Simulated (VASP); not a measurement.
# Zr4Sb (Pm-3m) in VASP: notebook

Zr4Sb is run at these levels: PBE; tasks: single point.

Everything below comes from runs of VASP 6.6.1. Logs are shortened: lines on timing, memory, paths and dates and some standing lists are left out, and cuts for length are marked.

## Step 1: The cell of the first run

It takes space group Pm-3m (No. 221, cubic). The conventional cell has a = 5.253 Å, b = 5.253 Å, c = 5.253 Å, α = 90.00°, β = 90.00°, γ = 90.00°. Zr (site symmetry m-3m) has 12 Zr at 3.71 Å and 8 Sb at 4.55 Å within 4.9 Å. Within 3.5 Å of Zr (site symmetry 4/mmm) lie 2 Sb at 2.63 Å. Sb (site symmetry m-3m) has 6 Zr at 2.63 Å within 3.5 Å.

The cell was generated, and may not be a known phase.

## Step 2: Single point, PBE

INCAR

```
PREC     = Accurate       # precision mode
ENCUT    = 500            # plane-wave cutoff, eV
EDIFF    = 1E-6           # SCF threshold, eV
ISMEAR   = 0              # smearing method
SIGMA    = 0.2            # smearing width, eV
LREAL    = False          # projectors in reciprocal space
LASPH    = True           # aspherical terms in the spheres
NELM     = 120            # most SCF steps
ALGO     = Normal         # electronic algorithm
ISIF     = 2              # what is computed and relaxed
LWAVE    = False          # write WAVECAR
LCHARG   = False          # write CHGCAR
GGA      = PE             # functional
NBANDS   = 34             # bands
GGA_COMPAT= False
```

KPOINTS

```
Automatic mesh
0
Gamma
  4 4 4
```

POSCAR

```
Zr4Sb
1.0
    5.2532824396      0.0000000000      0.0000000000
    0.0000000000      5.2532824396      0.0000000000
    0.0000000000      0.0000000000      5.2532824396
Zr Sb
4 1
Direct
    0.0000000000      0.0000000000      0.0000000000
    0.5000000000      0.5000000000      0.0000000000
    0.5000000000      0.0000000000      0.5000000000
    0.0000000000      0.5000000000      0.5000000000
    0.5000000000      0.5000000000      0.5000000000
```

Potentials or basis: VASP PAW PBE potentials, release 64 (Zr_sv, Sb).

On the command line:

```
$ cat potpaw_PBE.64/Zr_sv/POTCAR potpaw_PBE.64/Sb/POTCAR > POTCAR
$ mpirun -np 1 vasp_std > vasp.out
```

OUTCAR:

```text
PREC = Accurate
   ENCUT = 500
   EDIFF = 1E-6
   ISMEAR = 0
   LREAL = False
   LASPH = True
   NELM = 120
   ISIF = 2
   GGA = PE

 ion  position               nearest neighbor table
   1  0.000  0.000  0.000-   2 3.71   3 3.71   4 3.71   3 3.71   4 3.71   2 3.71   4 3.71   4 3.71
                             2 3.71   3 3.71   3 3.71   2 3.71
   2  0.500  0.500  0.000-   5 2.63   5 2.63   4 3.71   1 3.71   3 3.71   4 3.71   3 3.71   1 3.71
                             3 3.71   3 3.71   1 3.71   4 3.71   4 3.71   1 3.71
   3  0.500  0.000  0.500-   5 2.63   5 2.63   4 3.71   1 3.71   1 3.71   2 3.71   2 3.71   4 3.71
                             2 3.71   2 3.71   1 3.71   4 3.71   1 3.71   4 3.71
   4  0.000  0.500  0.500-   5 2.63   5 2.63   3 3.71   1 3.71   1 3.71   2 3.71   1 3.71   3 3.71
                             1 3.71   2 3.71   3 3.71   2 3.71   2 3.71   3 3.71
   5  0.500  0.500  0.500-   2 2.63   3 2.63   4 2.63   2 2.63   3 2.63   4 2.63

  LATTYP: Found a simple cubic cell.
 ALAT       =     5.2532824396

  Lattice vectors:

 A1 = (   5.2532824396,   0.0000000000,   0.0000000000)
 A2 = (   0.0000000000,   5.2532824396,   0.0000000000)
 A3 = (   0.0000000000,   0.0000000000,   5.2532824396)

Analysis of symmetry for initial positions (statically):
=====================================================================
 Subroutine PRICEL returns:
 Original cell was already a primitive cell.

 Routine SETGRP: Setting up the symmetry group for a
 simple cubic supercell.

 Subroutine GETGRP returns: Found 48 space group operations
 (whereof 48 operations were pure point group operations)
 out of a pool of 48 trial point group operations.

The static configuration has the point symmetry O_h .

Analysis of symmetry for dynamics (positions and initial velocities):
=====================================================================
 Subroutine PRICEL returns:
 Original cell was already a primitive cell.

 Routine SETGRP: Setting up the symmetry group for a
 simple cubic supercell.

 Subroutine GETGRP returns: Found 48 space group operations
 (whereof 48 operations were pure point group operations)
 out of a pool of 48 trial point group operations.

The dynamic configuration has the point symmetry O_h .

 Subroutine INISYM returns: Found 48 space group operations
 (whereof 48 operations are pure point group operations),
 and found     1 'primitive' translations

----------------------------------------------------------------------------------------

                                     Primitive cell

  volume of cell :     144.9747

  direct lattice vectors                    reciprocal lattice vectors
     5.253282440  0.000000000  0.000000000     0.190357174  0.000000000  0.000000000
     0.000000000  5.253282440  0.000000000     0.000000000  0.190357174  0.000000000
     0.000000000  0.000000000  5.253282440     0.000000000  0.000000000  0.190357174

  length of vectors
     5.253282440  5.253282440  5.253282440     0.190357174  0.190357174  0.190357174

  position of ions in fractional coordinates (direct lattice)
     0.000000000  0.000000000  0.000000000
     0.500000000  0.500000000  0.000000000
     0.500000000  0.000000000  0.500000000
     0.000000000  0.500000000  0.500000000
     0.500000000  0.500000000  0.500000000

  ion indices of the primitive-cell ions
   primitive index   ion index
                 1           1
                 2           2
                 3           3
                 4           4
                 5           5

----------------------------------------------------------------------------------------

 KPOINTS: Automatic mesh

Automatic generation of k-mesh.
 Grid dimensions read from file:
 generate k-points for:    4    4    4

 Generating k-lattice:

  Cartesian coordinates                     Fractional coordinates (reciprocal lattice)
     0.047589294  0.000000000  0.000000000     0.250000000  0.000000000  0.000000000
     0.000000000  0.047589294  0.000000000     0.000000000  0.250000000  0.000000000
     0.000000000  0.000000000  0.047589294     0.000000000  0.000000000  0.250000000

  Length of vectors
     0.047589294  0.047589294  0.047589294

  Shift w.r.t. Gamma in fractional coordinates (k-lattice)
     0.000000000  0.000000000  0.000000000

 Subroutine IBZKPT returns following result:
 ===========================================

 Found     10 irreducible k-points:

 Following reciprocal coordinates:
            Coordinates               Weight
  0.000000  0.000000  0.000000      1.000000
  0.250000  0.000000  0.000000      6.000000
  0.500000  0.000000  0.000000      3.000000
  0.250000  0.250000  0.000000     12.000000
  0.500000  0.250000  0.000000     12.000000
  0.500000  0.500000  0.000000      3.000000
  0.250000  0.250000  0.250000      8.000000
  0.500000  0.250000  0.250000     12.000000
  0.500000  0.500000  0.250000      6.000000
  0.500000  0.500000  0.500000      1.000000
   k-points           NKPTS =     10   k-points in BZ     NKDIM =     10   number of bands    NBANDS=     34
   number of dos      NEDOS =    301   number of ions     NIONS =      5
   total plane-waves  NPLWV =  64000
   dimension x,y,z NGX =    40 NGY =   40 NGZ =   40
   dimension x,y,z NGXF=    80 NGYF=   80 NGZF=   80
   ions per type =               4   1
   NGX,Y,Z   is equivalent  to a cutoff of  12.66, 12.66, 12.66 a.u.
   NGXF,Y,Z  is equivalent  to a cutoff of  25.32, 25.32, 25.32 a.u.
 SYSTEM =  unknown system
   PREC   = accura    normal or accurate (medium, high low for compatibility)
   ISTART =      0    job   : 0-new  1-cont  2-samecut
   ICHARG =      2    charge: 1-file 2-atom 10-const
   ISPIN  =      1    spin polarized calculation?
   LNONCOLLINEAR =      F non collinear calculations
   LSORBIT =      F    spin-orbit coupling
   LASPH  =      T    aspherical Exc in radial PAW
   ENCUT  =  500.0 eV  36.75 Ry    6.06 a.u.   9.58  9.58  9.58*2*pi/ulx,y,z
   NELM   =    120;   NELMIN=  2; NELMDL= -5     # of ELM steps
   EDIFF  = 0.1E-05   stopping-criterion for ELM
   LREAL  =      F    real-space projection
   EDIFFG = 0.1E-04   stopping-criterion for IOM
   NSW    =      0    number of steps for IOM
   IBRION =     -1    ionic relax: 0-MD 1-quasi-New 2-CG
   NFREE  =      0    steps in history (QN), initial steepest desc. (CG)
   ISIF   =      2    stress and relaxation
   ISYM   =      2    0-nonsym 1-usesym 2-fastsym
   POTIM  = 0.5000    time-step for ionic-motion
   TEBEG  =    0.0;   TEEND  =   0.0 temperature during run
   PSTRESS=    0.0 pullay stress
   NELECT =      53.0000    total number of electrons
   NUPDOWN=      -1.0000    fix difference up-down
   EMIN   =  10.00;   EMAX   =-10.00  energy-range for DOS
   EFERMI =   0.00;   METHOD = LEGACY
   ISMEAR =     0;   SIGMA  =   0.20  broadening in eV -4-tet -1-fermi 0-gaus
   EFERMI_NEDOS =   21; number of points for ismear=-14 and -15
   IALGO  =     38    algorithm
   IMIX   =      4    mixing-type and parameters
     AMIX     =   0.40;   BMIX     =  1.00
     AMIX_MAG =   1.60;   BMIX_MAG =  1.00
  volume/ion in A,a.u.               =      28.99       195.67
  Fermi-wavevector in a.u.,A,eV,Ry     =   1.170584  2.212084 18.643623  1.370268
  Thomas-Fermi vector in A             =   2.307041
   LORBIT       =      0    0 simple, 1 ext, 2 COOP (PROOUT), +10 PAW based schemes
   GGA     = PE    functional components
   LHFCALC =     F    Hartree Fock is set to
   AEXX    =    0.0000 exact exchange contribution
   IVDW    =     0    specifies the selected vdW correction
   LEPSILON=     F    determine dielectric tensor
   LRPA    =     F    only Hartree local field effects (RPA)
 non-spin polarized calculation
 Gauss-broadening in eV      SIGMA  =   0.20
  energy-cutoff  :      500.00
  volume of cell :      144.97
 maximum number of plane-waves:      3743
 NGX is ok and might be reduce to    40

 number of electron      53.0000003 magnetization

 Free energy of the ion-electron system (eV)
  ---------------------------------------------------
  ext. energy  EPLUGINS =         0.00000000
  ---------------------------------------------------
  free energy    TOTEN  =       -35.02527355 eV

  energy without entropy =      -34.88433795  energy(sigma->0) =      -34.95480575

 E-fermi :   6.6100     XC(G=0):  -9.9502

 val. band max:        6.5696796107   @ k =   0.5000   0.5000   0.2500
 cond. band min:       6.6507756264   @ k =   0.2500   0.2500   0.2500
 fundamental gap:      0.0810960157
 Fermi energy:         6.6099540835

 k-point     1 :       0.0000    0.0000    0.0000
  band No.  band energies     occupation
      1     -43.1572      2.00000
      2     -42.5323      2.00000
      3     -42.5058      2.00000
      4     -42.5058      2.00000
      5     -21.0735      2.00000
      6     -21.0735      2.00000
[... 26 lines left out ...]
     33       9.3212      0.00000
     34       9.8960      0.00000

 k-point     2 :       0.2500    0.0000    0.0000
  band No.  band energies     occupation
      1     -43.1571      2.00000
      2     -42.5292      2.00000
      3     -42.5098      2.00000
      4     -42.5058      2.00000
      5     -21.0709      2.00000
      6     -21.0709      2.00000
[... 26 lines left out ...]
     33       8.8889      0.00000
     34       8.8894      0.00000

 k-point     3 :       0.5000    0.0000    0.0000
  band No.  band energies     occupation
      1     -43.1570      2.00000
      2     -42.5236      2.00000
      3     -42.5163      2.00000
      4     -42.5058      2.00000
      5     -21.0683      2.00000
      6     -21.0683      2.00000
[... 26 lines left out ...]
     33       8.2518      0.00000
     34       8.2547      0.00000

 k-point     4 :       0.2500    0.2500    0.0000
  band No.  band energies     occupation
      1     -43.1570      2.00000
      2     -42.5265      2.00000
      3     -42.5111      2.00000
      4     -42.5081      2.00000
      5     -21.0722      2.00000
      6     -21.0687      2.00000
[... 26 lines left out ...]
     33       8.7049      0.00000
     34       8.7164      0.00000

 k-point     5 :       0.5000    0.2500    0.0000
  band No.  band energies     occupation
      1     -43.1570      2.00000
      2     -42.5214      2.00000
      3     -42.5163      2.00000
      4     -42.5088      2.00000
      5     -21.0699      2.00000
      6     -21.0688      2.00000
[... 26 lines left out ...]
     33       8.2699      0.00000
     34       8.4298      0.00000

 k-point     6 :       0.5000    0.5000    0.0000
  band No.  band energies     occupation
      1     -43.1569      2.00000
      2     -42.5163      2.00000
      3     -42.5163      2.00000
      4     -42.5147      2.00000
      5     -21.0715      2.00000
      6     -21.0715      2.00000
[... 26 lines left out ...]
     33       8.2678      0.00000
     34       8.3709      0.00000

 k-point     7 :       0.2500    0.2500    0.2500
  band No.  band energies     occupation
      1     -43.1570      2.00000
      2     -42.5244      2.00000
      3     -42.5111      2.00000
      4     -42.5111      2.00000
      5     -21.0727      2.00000
      6     -21.0727      2.00000
[... 26 lines left out ...]
     33       8.2089      0.00000
     34       8.5554      0.00000

 k-point     8 :       0.5000    0.2500    0.2500
  band No.  band energies     occupation
      1     -43.1569      2.00000
      2     -42.5200      2.00000
      3     -42.5163      2.00000
      4     -42.5111      2.00000
      5     -21.0732      2.00000
      6     -21.0719      2.00000
[... 26 lines left out ...]
     33       8.4148      0.00000
     34       8.6701      0.00000

 k-point     9 :       0.5000    0.5000    0.2500
  band No.  band energies     occupation
      1     -43.1569      2.00000
      2     -42.5163      2.00000
      3     -42.5163      2.00000
      4     -42.5155      2.00000
      5     -21.0748      2.00000
      6     -21.0748      2.00000
[... 26 lines left out ...]
     33       8.7849      0.00000
     34       8.7887      0.00000

 k-point    10 :       0.5000    0.5000    0.5000
  band No.  band energies     occupation
      1     -43.1569      2.00000
      2     -42.5163      2.00000
      3     -42.5163      2.00000
      4     -42.5163      2.00000
      5     -21.0782      2.00000
      6     -21.0782      2.00000
[... 26 lines left out ...]
     33       9.1026      0.00000
     34       9.1027      0.00000

------------------------ aborting loop because EDIFF is reached ----------------------------------------

  FORCE on cell =-STRESS in cart. coord.  units (eV):
  Direction    XX          YY          ZZ          XY          YZ          ZX
  --------------------------------------------------------------------------------------
  -------------------------------------------------------------------------------------
  Total        0.2933203      0.2933203      0.2933203      0.0000000      0.0000000     -0.0000000
  in kB        3.2416077      3.2416077      3.2416077      0.0000000      0.0000000     -0.0000000
  external PRESSURE =       3.2416077 kB  Pullay stress =       0.0000000 kB

 VOLUME and BASIS-vectors are now :
 -----------------------------------------------------------------------------
  energy-cutoff  :      500.00
  volume of cell :      144.97
      direct lattice vectors                 reciprocal lattice vectors
     5.253282440  0.000000000  0.000000000     0.190357174  0.000000000  0.000000000
     0.000000000  5.253282440  0.000000000     0.000000000  0.190357174  0.000000000
     0.000000000  0.000000000  5.253282440     0.000000000  0.000000000  0.190357174

 POSITION                                       TOTAL-FORCE (eV/Angst)
 -----------------------------------------------------------------------------------
      0.00000      0.00000      0.00000         0.000000      0.000000      0.000000
      2.62664      2.62664      0.00000         0.000000      0.000000      0.000000
      2.62664      0.00000      2.62664         0.000000      0.000000      0.000000
      0.00000      2.62664      2.62664         0.000000      0.000000      0.000000
      2.62664      2.62664      2.62664         0.000000      0.000000      0.000000
 -----------------------------------------------------------------------------------
    total drift:                                0.000000     -0.000000     -0.000000

  FREE ENERGIE OF THE ION-ELECTRON SYSTEM (eV)
  ---------------------------------------------------
  free  energy   TOTEN  =       -35.0252735458 eV

  energy  without entropy=      -34.8843379466  energy(sigma->0) =      -34.95480575
```

Wall time 48 s (1 thread of Intel Xeon (Emerald Rapids), shared host); peak memory 0.25 GiB.

What came out:

- Free energy: -35.0253 eV
- Pressure: 0.3 GPa
- Band gap on the k mesh: zero (an odd number of electrons rules out a gap without spin polarisation)

Levels at points of the mesh, in eV from the Fermi level:
| k point | band 24 | band 25 | band 26 | band 27 | band 28 | band 29 |
| --- | --- | --- | --- | --- | --- | --- |
| (0.00, 0.00, 0.00) | -1.39 | -1.39 | -1.39 | 0.63 | 0.63 | 0.63 |
| (0.50, 0.00, 0.00) | -0.74 | -0.49 | -0.49 | -0.22 | 0.98 | 1.06 |
| (0.50, 0.50, 0.00) | -0.59 | -0.46 | -0.46 | -0.06 | 0.22 | 0.63 |
| (0.50, 0.50, 0.50) | -0.63 | 0.22 | 0.22 | 0.22 | 0.61 | 0.61 |

Caveat: spin-orbit coupling is left out, which moves the levels of the heavy elements.

## Step 3: Single point, PBE

This run uses another cell than the first one, of 26.73 Å³/atom.

INCAR is that of step 2.

KPOINTS

```
regular mesh
0
Gamma
  4 4 4
```

POSCAR

```
Zr4Sb
1.0
    5.1129865705      0.0000000000      0.0000000000
    0.0000000000      5.1129865705      0.0000000000
    0.0000000000      0.0000000000      5.1129865705
Zr Sb
4 1
Direct
    0.5000000000      0.5000000000      0.5000000000
    0.0000000000      0.5000000000      0.5000000000
    0.5000000000      0.0000000000      0.5000000000
    0.5000000000      0.5000000000      0.0000000000
    0.0000000000      0.0000000000      0.0000000000
```

Potentials or basis: VASP PAW PBE potentials, release 64 (Zr_sv, Sb).

On the command line:

```
$ cat potpaw_PBE.64/Zr_sv/POTCAR potpaw_PBE.64/Sb/POTCAR > POTCAR
$ mpirun -np 1 vasp_std > vasp.out
```

Wall time 58 s (1 thread of Intel Xeon 8481C, shared host); peak memory 0.25 GiB.

The run converged. Its results:

| Item | Value |
| --- | --- |
| Free energy | -34.0795 eV |
| Pressure | 0.8 GPa |
| Band gap on the k mesh | zero (an odd number of electrons rules out a gap without spin polarisation) |

Levels at points of the mesh, in eV from the Fermi level:
```
           k point  band 23  band 24  band 25  band 26  band 27  band 28  band 29  band 30
(0.00, 0.00, 0.00)    -1.92    -1.49    -1.49    -1.49    -1.04    -1.04     0.39     1.35
(0.50, 0.00, 0.00)    -1.56    -0.37    -0.37    -0.24     0.00     0.17     0.17     0.17
(0.50, 0.50, 0.00)    -1.76    -0.34    -0.19    -0.19    -0.18     0.07     1.09     1.59
(0.50, 0.50, 0.50)    -1.71     0.32     0.32     0.32     0.81     1.12     1.56     1.56
```

Caveat: spin-orbit coupling is left out, which moves the levels of the heavy elements.

The gap in the log of VASP goes by the Fermi energy; the results here count the filled bands.